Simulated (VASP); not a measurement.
Runs of VASP 6.6.1 on AcSb. The structure is that of space group F-43m (No. 216), or close to it. The cells are those of the table. 

```tsv
level	potentials or basis	cell	k mesh	gap on the mesh (eV)	pressure (GPa)
PBEsol	VASP PAW PBE potentials, release 64 (Ac, Sb)	a = 5.487 Å, angles 60.0°, 2 atoms	4 × 4 × 4	1.23	-3.3
PBEsol	VASP PAW PBE potentials, release 64 (Ac, Sb)	a = 5.303 Å, angles 60.0°, 2 atoms	4 × 4 × 4	(b)	-0.9
LDA	VASP PAW LDA potentials, release 64 (Ac, Sb)	a = 5.250 Å, angles 60.0°, 2 atoms	6 × 6 × 6	1.23	-0.7
PBEsol	VASP PAW PBE potentials, release 64 (Ac, Sb)	a = 5.319 Å, angles 60.0°, 2 atoms	6 × 6 × 6	(a)	-1.1
PBEsol	VASP PAW PBE potentials, release 64 (Ac, Sb)	a = 5.250 Å, angles 60.0°, 2 atoms	4 × 4 × 4	1.24	0.1
PBEsol	VASP PAW PBE potentials, release 64 (Ac, Sb)	a = 5.394 Å, angles 60.0°, 2 atoms	4 × 4 × 4	1.28	-2.2
PBEsol	VASP PAW PBE potentials, release 64 (Ac, Sb)	a = 5.215 Å, angles 60.0°, 2 atoms	6 × 6 × 6	1.23	0.8
PBEsol	VASP PAW PBE potentials, release 64 (Ac, Sb)	a = 5.285 Å, angles 60.0°, 2 atoms	6 × 6 × 6	1.28	-0.6
```

Alike in all rows: task single point; no spin polarisation; cutoff (eV) 500; smearing gaussian 0.05 eV.

Q: Fill in the values left out.

A: (a) 1.30; (b) 1.27.

Caveats: spin-orbit coupling is left out, which moves the levels of the heavy elements; the PAW data sets were made with another functional, which shifts forces and pressure a little (at least some runs); the cell stands under tension (at least some runs).

A k mesh can miss the band edges, and the runs leave out spin-orbit coupling on Ac, Sb.

Wall-clock times with 2 atoms in the input: PBEsol single point (7 runs), 17 to 31 s each; LDA single point, 25 s. They ran on one MPI rank of Intel Xeon Platinum 8259CL (Skylake/Cascade Lake). Launch command: `mpirun -np 1 vasp_std > vasp.out`. The times give a sense of scale, and aren't a controlled comparison. The hosts were shared with other jobs, which can slow a run.
